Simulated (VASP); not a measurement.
# AlRh in VASP: further runs

AlRh is run at these levels: PBE; tasks: single point.

Program: VASP 6.6.1. These are calculated values, not measurements. Logs are shortened: lines on timing, memory, paths and dates and some standing lists are left out, and cuts for length are marked.

### Step 1. The cell of the first run

The cell holds a sheet with vacuum, 2 atoms: a = 3.365 Å, b = 3.365 Å, c = 23.800 Å, α = 90.00°, β = 90.00°, γ = 90.00°.

The cell was generated, and may not be a known phase.

### Step 2. Single point, PBE

INCAR

```
PREC = Accurate
ENCUT = 400
EDIFF = 1E-6
ISMEAR = 0
SIGMA = 0.1
LREAL = F
LASPH = T
NELM = 120
ALGO = Normal
ISIF = 2
LWAVE = F
LCHARG = F
LDIPOL = T
IDIPOL = 3
DIPOL = 0.5 0.5 0.294
GGA = PE
NBANDS = 16
GGA_COMPAT = F
NELMDL = -8
```

KPOINTS

```
regular mesh
0
Gamma
  4 4 1
```

POSCAR

```
AlRh
1.0
    3.3651178418      0.0000000000      0.0000000000
    0.0000000000      3.3651178418      0.0000000000
    0.0000000000      0.0000000000     23.8000000000
Al Rh
1 1
Direct
    0.0000000000      0.0000000000      0.2941176471
    0.5000000000      0.5000000000      0.2941176471
```

Potentials or basis: VASP PAW PBE potentials, release 64 (Al, Rh_pv).

The run is started by

```console
> cat potpaw_PBE.64/Al/POTCAR potpaw_PBE.64/Rh_pv/POTCAR > POTCAR
> mpirun -np 1 vasp_std > vasp.out
```

OUTCAR:

```text
PREC = Accurate
   ENCUT = 400
   EDIFF = 1E-6
   ISMEAR = 0
   LREAL = F
   LASPH = T
   NELM = 120
   ISIF = 2
   GGA = PE
   NELMDL = -8

 ion  position               nearest neighbor table
   1  0.000  0.000  0.294-   2 2.38   2 2.38   2 2.38   2 2.38
   2  0.500  0.500  0.294-   1 2.38   1 2.38   1 2.38   1 2.38

  LATTYP: Found a simple tetragonal cell.
 ALAT       =     3.3651178418
 C/A-ratio  =     7.0725606409

  Lattice vectors:

 A1 = (   3.3651178418,   0.0000000000,   0.0000000000)
 A2 = (   0.0000000000,   3.3651178418,   0.0000000000)
 A3 = (   0.0000000000,   0.0000000000,  23.8000000000)

Analysis of symmetry for initial positions (statically):
=====================================================================
 Subroutine PRICEL returns:
 Original cell was already a primitive cell.

 Routine SETGRP: Setting up the symmetry group for a
 simple tetragonal supercell.

 Subroutine GETGRP returns: Found 16 space group operations
 (whereof  8 operations were pure point group operations)
 out of a pool of 16 trial point group operations.

The static configuration has the point symmetry C_4v.
 The point group associated with its full space group is D_4h.

Analysis of symmetry for dynamics (positions and initial velocities):
=====================================================================
 Subroutine PRICEL returns:
 Original cell was already a primitive cell.

 Routine SETGRP: Setting up the symmetry group for a
 simple tetragonal supercell.

 Subroutine GETGRP returns: Found 16 space group operations
 (whereof  8 operations were pure point group operations)
 out of a pool of 16 trial point group operations.

The dynamic configuration has the point symmetry C_4v.
 The point group associated with its full space group is D_4h.

 Subroutine INISYM returns: Found 16 space group operations
 (whereof  8 operations are pure point group operations),
 and found     1 'primitive' translations

----------------------------------------------------------------------------------------

                                     Primitive cell

  volume of cell :     269.5116

  direct lattice vectors                    reciprocal lattice vectors
     3.365117842  0.000000000  0.000000000     0.297166413  0.000000000  0.000000000
     0.000000000  3.365117842  0.000000000     0.000000000  0.297166413  0.000000000
     0.000000000  0.000000000 23.800000000     0.000000000  0.000000000  0.042016807

  length of vectors
     3.365117842  3.365117842 23.800000000     0.297166413  0.297166413  0.042016807

  position of ions in fractional coordinates (direct lattice)
     0.000000000  0.000000000  0.294117647
     0.500000000  0.500000000  0.294117647

  ion indices of the primitive-cell ions
   primitive index   ion index
                 1           1
                 2           2

----------------------------------------------------------------------------------------

 KPOINTS: regular mesh

Automatic generation of k-mesh.
 Grid dimensions read from file:
 generate k-points for:    4    4    1

 Generating k-lattice:

  Cartesian coordinates                     Fractional coordinates (reciprocal lattice)
     0.074291603  0.000000000  0.000000000     0.250000000  0.000000000  0.000000000
     0.000000000  0.074291603  0.000000000     0.000000000  0.250000000  0.000000000
     0.000000000  0.000000000  0.042016807     0.000000000  0.000000000  1.000000000

  Length of vectors
     0.074291603  0.074291603  0.042016807

  Shift w.r.t. Gamma in fractional coordinates (k-lattice)
     0.000000000  0.000000000  0.000000000

 Subroutine IBZKPT returns following result:
 ===========================================

 Found      6 irreducible k-points:

 Following reciprocal coordinates:
            Coordinates               Weight
  0.000000  0.000000  0.000000      1.000000
  0.250000  0.000000  0.000000      4.000000
  0.500000  0.000000  0.000000      2.000000
  0.250000  0.250000  0.000000      4.000000
  0.500000  0.250000  0.000000      4.000000
  0.500000  0.500000  0.000000      1.000000
   k-points           NKPTS =      6   k-points in BZ     NKDIM =      6   number of bands    NBANDS=     16
   number of dos      NEDOS =    301   number of ions     NIONS =      2
   total plane-waves  NPLWV =  92160
   dimension x,y,z NGX =    24 NGY =   24 NGZ =  160
   dimension x,y,z NGXF=    48 NGYF=   48 NGZF=  320
   ions per type =               1   1
   NGX,Y,Z   is equivalent  to a cutoff of  11.86, 11.86, 11.18 a.u.
   NGXF,Y,Z  is equivalent  to a cutoff of  23.71, 23.71, 22.35 a.u.
 SYSTEM =  unknown system
   PREC   = accura    normal or accurate (medium, high low for compatibility)
   ISTART =      0    job   : 0-new  1-cont  2-samecut
   ICHARG =      2    charge: 1-file 2-atom 10-const
   ISPIN  =      1    spin polarized calculation?
   LNONCOLLINEAR =      F non collinear calculations
   LSORBIT =      F    spin-orbit coupling
   LASPH  =      T    aspherical Exc in radial PAW
   ENCUT  =  400.0 eV  29.40 Ry    5.42 a.u.   5.49  5.49 38.81*2*pi/ulx,y,z
   NELM   =    120;   NELMIN=  2; NELMDL= -8     # of ELM steps
   EDIFF  = 0.1E-05   stopping-criterion for ELM
   LREAL  =      F    real-space projection
   EDIFFG = 0.1E-04   stopping-criterion for IOM
   NSW    =      0    number of steps for IOM
   IBRION =     -1    ionic relax: 0-MD 1-quasi-New 2-CG
   NFREE  =      0    steps in history (QN), initial steepest desc. (CG)
   ISIF   =      2    stress and relaxation
   ISYM   =      2    0-nonsym 1-usesym 2-fastsym
   POTIM  = 0.5000    time-step for ionic-motion
   TEBEG  =    0.0;   TEEND  =   0.0 temperature during run
   PSTRESS=    0.0 pullay stress
   NELECT =      18.0000    total number of electrons
   NUPDOWN=      -1.0000    fix difference up-down
   EMIN   =  10.00;   EMAX   =-10.00  energy-range for DOS
   EFERMI =   0.00;   METHOD = LEGACY
   ISMEAR =     0;   SIGMA  =   0.10  broadening in eV -4-tet -1-fermi 0-gaus
   EFERMI_NEDOS =   21; number of points for ismear=-14 and -15
   IALGO  =     38    algorithm
   IMIX   =      4    mixing-type and parameters
     AMIX     =   0.40;   BMIX     =  1.00
     AMIX_MAG =   1.60;   BMIX_MAG =  1.00
  volume/ion in A,a.u.               =     134.76       909.38
  Fermi-wavevector in a.u.,A,eV,Ry     =   0.664212  1.255178  6.002579  0.441177
  Thomas-Fermi vector in A             =   1.737829
   LORBIT       =      0    0 simple, 1 ext, 2 COOP (PROOUT), +10 PAW based schemes
   GGA     = PE    functional components
   LHFCALC =     F    Hartree Fock is set to
   AEXX    =    0.0000 exact exchange contribution
   IVDW    =     0    specifies the selected vdW correction
   LEPSILON=     F    determine dielectric tensor
   LRPA    =     F    only Hartree local field effects (RPA)
 non-spin polarized calculation
 Gauss-broadening in eV      SIGMA  =   0.10
  energy-cutoff  :      400.00
  volume of cell :      269.51
 maximum number of plane-waves:      4949
 NGX is ok and might be reduce to    24

 dipolmoment           0.000000      0.000000     -0.000000 electrons x Angstroem

 number of electron      17.9999986 magnetization

 dipolmoment           0.000000      0.000000      0.000001 electrons x Angstroem

 Free energy of the ion-electron system (eV)
  ---------------------------------------------------
  ext. energy  EPLUGINS =         0.00000000
  ---------------------------------------------------
  free energy    TOTEN  =       -10.27552153 eV

  energy without entropy =      -10.27162426  energy(sigma->0) =      -10.27357290

 E-fermi :  -3.7556     XC(G=0):  -2.0341

 val. band max:       -3.8444714754   @ k =   0.0000   0.0000   0.0000
 cond. band min:      -3.6442355766   @ k =   0.5000   0.5000   0.0000
 fundamental gap:      0.2002358988
 Fermi energy:        -3.7556092140

 k-point     1 :       0.0000    0.0000    0.0000
  band No.  band energies     occupation
      1     -49.0030      2.00000
      2     -49.0030      2.00000
      3     -48.2451      2.00000
      4     -10.5895      2.00000
      5      -6.8125      2.00000
      6      -5.3707      2.00000
      7      -4.4203      2.00000
      8      -4.2385      2.00000
      9      -4.2385      2.00000
     10      -3.8445      1.79114
     11       1.0904      0.00000
     12       1.4830      0.00000
     13       1.7496      0.00000
     14       1.8191      0.00000
     15       1.8191      0.00000
     16       2.4439      0.00000

 k-point     2 :       0.2500    0.0000    0.0000
  band No.  band energies     occupation
      1     -49.0234      2.00000
      2     -49.0021      2.00000
      3     -48.2436      2.00000
      4      -9.6569      2.00000
      5      -6.5849      2.00000
      6      -5.8995      2.00000
      7      -5.3144      2.00000
      8      -4.2489      2.00000
      9      -4.1532      2.00000
     10      -2.1424      0.00000
     11      -1.0142      0.00000
     12       1.8156      0.00000
     13       2.3375      0.00000
     14       2.5608      0.00000
     15       3.2875      0.00000
     16       3.6049      0.00000

 k-point     3 :       0.5000    0.0000    0.0000
  band No.  band energies     occupation
      1     -49.0436      2.00000
      2     -49.0013      2.00000
      3     -48.2420      2.00000
      4      -7.7491      2.00000
      5      -7.1712      2.00000
      6      -6.3264      2.00000
      7      -5.7845      2.00000
      8      -4.0912      2.00000
      9      -4.0651      1.99999
     10      -2.9865      0.00000
     11       0.2456      0.00000
     12       1.0786      0.00000
     13       3.5825      0.00000
     14       4.3927      0.00000
     15       4.8349      0.00000
     16       4.8726      0.00000

 k-point     4 :       0.2500    0.2500    0.0000
  band No.  band energies     occupation
      1     -49.0225      2.00000
      2     -49.0205      2.00000
      3     -48.2420      2.00000
      4      -8.9107      2.00000
      5      -6.4231      2.00000
      6      -6.0954      2.00000
      7      -5.2477      2.00000
      8      -4.7147      2.00000
      9      -4.0649      1.99999
     10      -0.9853      0.00000
     11      -0.2319      0.00000
     12       0.5200      0.00000
     13       2.5458      0.00000
     14       3.1392      0.00000
     15       3.3769      0.00000
     16       3.9399      0.00000

 k-point     5 :       0.5000    0.2500    0.0000
  band No.  band energies     occupation
      1     -49.0406      2.00000
      2     -49.0197      2.00000
      3     -48.2405      2.00000
      4      -8.1533      2.00000
      5      -6.5677      2.00000
      6      -5.4989      2.00000
      7      -4.9057      2.00000
      8      -4.6956      2.00000
      9      -4.0405      1.99994
     10      -2.9348      0.00000
     11       0.9072      0.00000
     12       1.6982      0.00000
     13       2.6292      0.00000
     14       3.1582      0.00000
     15       4.7787      0.00000
     16       5.1851      0.00000

 k-point     6 :       0.5000    0.5000    0.0000
  band No.  band energies     occupation
      1     -49.0378      2.00000
      2     -49.0378      2.00000
      3     -48.2388      2.00000
      4      -8.6522      2.00000
      5      -5.1643      2.00000
      6      -5.1643      2.00000
      7      -4.0183      1.99980
      8      -3.9187      1.97888
      9      -3.6442      0.11524
     10      -3.6442      0.11524
     11      -0.2059      0.00000
     12       0.5945      0.00000
     13       0.6965      0.00000
     14       4.3031      0.00000
     15       5.4812      0.00000
     16       5.4812      0.00000

------------------------ aborting loop because EDIFF is reached ----------------------------------------

 vacuum level on the upper side and lower side of the slab       (xc-potential included)        -0.013        -0.013

  FORCE on cell =-STRESS in cart. coord.  units (eV):
  Direction    XX          YY          ZZ          XY          YZ          ZX
  --------------------------------------------------------------------------------------
  -------------------------------------------------------------------------------------
  Total       -0.1154289     -0.1154289     -0.1251159      0.0000000      0.0000000      0.0000000
  in kB       -0.6861948     -0.6861948     -0.7437816      0.0000000      0.0000000      0.0000000
  external PRESSURE =      -0.7053904 kB  Pullay stress =       0.0000000 kB

 VOLUME and BASIS-vectors are now :
 -----------------------------------------------------------------------------
  energy-cutoff  :      400.00
  volume of cell :      269.51
      direct lattice vectors                 reciprocal lattice vectors
     3.365117842  0.000000000  0.000000000     0.297166413  0.000000000  0.000000000
     0.000000000  3.365117842  0.000000000     0.000000000  0.297166413  0.000000000
     0.000000000  0.000000000 23.800000000     0.000000000  0.000000000  0.042016807

 POSITION                                       TOTAL-FORCE (eV/Angst)
 -----------------------------------------------------------------------------------
      0.00000      0.00000      7.00000         0.000000      0.000000      0.000000
      1.68256      1.68256      7.00000        -0.000000      0.000000     -0.000000
 -----------------------------------------------------------------------------------
    total drift:                                0.000000     -0.000000      0.000087

  FREE ENERGIE OF THE ION-ELECTRON SYSTEM (eV)
  ---------------------------------------------------
  free  energy   TOTEN  =       -10.2755215315 eV

  energy  without entropy=      -10.2716242594  energy(sigma->0) =      -10.27357290

 vacuum level on the upper side and lower side of the slab         1.591         1.591
```

Run time: 35 s. Hardware: 1 thread of Intel Xeon 8481C, shared host; peak memory 0.28 GiB.

Results:

| Quantity | Value |
| --- | --- |
| Free energy | -10.2755 eV |
| Band gap on the k mesh | zero (bands 9 and 10 overlap by 0.20 eV) |

Levels at points of the mesh, in eV from the Fermi level:
| k point | band 6 | band 7 | band 8 | band 9 | band 10 | band 11 | band 12 | band 13 |
| --- | --- | --- | --- | --- | --- | --- | --- | --- |
| (0.00, 0.00, 0.00) | -1.62 | -0.66 | -0.48 | -0.48 | -0.09 | 4.85 | 5.24 | 5.51 |
| (0.50, 0.00, 0.00) | -2.57 | -2.03 | -0.34 | -0.31 | 0.77 | 4.00 | 4.83 | 7.34 |
| (0.50, 0.50, 0.00) | -1.41 | -0.26 | -0.16 | 0.11 | 0.11 | 3.55 | 4.35 | 4.45 |

Caveat: the k points lie up to 0.47 Å⁻¹ apart.

### Step 3. Single point, PBE

INCAR

```
SYSTEM = AlRh
  PREC = Accurate
  ENCUT = 400
  EDIFF = 1E-6
  ISMEAR = 0
  SIGMA = 0.1
  LREAL = .False.
  LASPH = .True.
  NELM = 120
  ALGO = Normal
  ISIF = 2
  LWAVE = .False.
  LCHARG = .False.
  LDIPOL = .True.
  IDIPOL = 3
  DIPOL = 0.5 0.5 0.294
  GGA = PE
  NBANDS = 16
  GGA_COMPAT = .False.
  NELMDL = -8
```

KPOINTS

```
regular mesh
0
Gamma
  6 6 1
  0 0 0
```

POSCAR is that of step 2.

Potentials or basis: VASP PAW PBE potentials, release 64 (Al, Rh_pv).

The run is started by

```console
> cat potpaw_PBE.64/Al/POTCAR potpaw_PBE.64/Rh_pv/POTCAR > POTCAR
> mpirun -np 1 vasp_std > vasp.out
```

It took 38 s on 1 thread of Intel Xeon 8481C, shared host; peak memory 0.29 GiB.

The run converged. Its results:

```
Free energy            : -10.3661 eV
Band gap on the k mesh : zero (bands 9 and 10 overlap by 0.22 eV)
```

Levels at points of the mesh, in eV from the Fermi level:
```
           k point  band 6  band 7  band 8  band 9  band 10  band 11  band 12  band 13
(0.00, 0.00, 0.00)   -1.65   -0.70   -0.52   -0.52    -0.10     4.80     5.18     5.43
(0.50, 0.00, 0.00)   -2.60   -2.06   -0.37   -0.35     0.74     3.98     4.81     7.31
(0.50, 0.50, 0.00)   -1.44   -0.30   -0.20    0.12     0.12     3.54     4.34     4.43
```

### Step 4. Single point, PBE

INCAR

```
SYSTEM = AlRh
ALGO = Normal ; DIPOL = 0.5 0.5 0.294
EDIFF = 1E-6 ; ENCUT = 400
GGA = PE ; GGA_COMPAT = .False.
IDIPOL = 3 ; ISIF = 2
ISMEAR = 0 ; LASPH = .True.
LCHARG = .True. ; LDIPOL = .True.
LELF = .True. ; LREAL = .False.
LVACPOTAV = .True. ; LVHAR = .True.
LWAVE = .False. ; NBANDS = 16
NELM = 120 ; NELMDL = -8
PREC = Accurate ; SIGMA = 0.1
```

KPOINTS

```
k-points
0
Gamma
  6 6 1
  0 0 0
```

POSCAR

```
AlRh
1.0
    3.3620527835      0.0000000000      0.0000000000
    0.0000000000      3.3620527835      0.0000000000
    0.0000000000      0.0000000000     23.8000000000
Al Rh
1 1
Direct
    0.0000000000      0.0000000000      0.2941176471
    0.5000000000      0.5000000000      0.2941176471
```

The run is started by

```console
> cat potpaw_PBE.64/Al/POTCAR potpaw_PBE.64/Rh_pv/POTCAR > POTCAR
> mpirun -np 1 vasp_std > vasp.out
```

Run time: 37 s. Hardware: 1 thread of Intel Xeon 8481C, shared host; peak memory 0.29 GiB.

Results (log left out):

```
Free energy            : -10.3662 eV
Band gap on the k mesh : zero (bands 9 and 10 overlap by 0.23 eV)
```

Levels at points of the mesh, in eV from the Fermi level:
| k point | band 6 | band 7 | band 8 | band 9 | band 10 | band 11 | band 12 | band 13 |
| --- | --- | --- | --- | --- | --- | --- | --- | --- |
| (0.00, 0.00, 0.00) | -1.66 | -0.70 | -0.53 | -0.53 | -0.11 | 4.80 | 5.19 | 5.43 |
| (0.50, 0.00, 0.00) | -2.61 | -2.07 | -0.37 | -0.35 | 0.74 | 3.98 | 4.82 | 7.31 |
| (0.50, 0.50, 0.00) | -1.45 | -0.30 | -0.20 | 0.12 | 0.12 | 3.55 | 4.35 | 4.44 |

### Step 5. Summary

```tsv
cell	k mesh	gap on the mesh (eV)
a = 3.365, b = 3.365, c = 23.800 Å, 2 atoms	4 × 4 × 1	none
a = 3.365, b = 3.365, c = 23.800 Å, 2 atoms	6 × 6 × 1	none
a = 3.362, b = 3.362, c = 23.800 Å, 2 atoms	6 × 6 × 1	none
```

Alike in all rows: task single point; level PBE; potentials or basis VASP PAW PBE potentials, release 64 (Al, Rh_pv); no spin polarisation; cutoff (eV) 400; smearing gaussian 0.1 eV.

Caveats: some runs use coarse meshes.

Total energies depend on the potentials used, so only differences within one code and one set of settings carry meaning.

The gap in the log of VASP goes by the Fermi energy; the results here count the filled bands.